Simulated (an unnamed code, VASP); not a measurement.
**Two plane-wave programs on TiAl**

```
CELL_PARAMETERS angstrom
2.82067 0.00000 0.00000
0.00000 2.82006 0.00000
0.00000 0.00000 4.08296
ATOMIC_POSITIONS crystal
Ti 0.50000 0.50000 0.50005
Al 0.00000 0.00000 0.99995
```

Alike in both runs: functional PBE; k mesh 6 × 6 × 4; occupations gaussian, width 0.1 eV; no spin polarisation.

The unnamed code relaxed the structure, and its values are those at the end. VASP's run is a single point on that final structure, the one shown.

```csv
,VASP,unnamed code
version,VASP 6.6.1,unnamed code
potentials or method,"VASP PAW PBE potentials, release 64 (Ti_sv, Al)","scalar-relativistic, plane waves, PAW"
plane-wave cutoff (eV),520,420
valence electrons in the cell,15,15
```

VASP gave:

- gap on the k mesh at the Fermi level (eV): none
- pressure (GPa): 0.0

Question: What did the unnamed code give for the same quantities?

Answer: gap on the k mesh at the Fermi level (eV): none; pressure (GPa): 0.1.

A gap of «none» marks a metal or a gap that the smearing closes.

The k mesh is coarse, so the values compare programs but aren't converged.

Run times:

- unnamed code: 8.9 s of wall time on 1 thread of an Intel Xeon Platinum 8488C (Sapphire Rapids), started by `dft run input.yaml --threads 1 --pin off --max-ram 2560MiB --backend cpu --events-out ev --progress --plain --runs-dir out`.

Each run was timed once on a host shared with other jobs, which can slow it. The unnamed code's time covers its whole relaxation, of 6 steps. The unnamed code was a development build. These times show the scale of the cost.
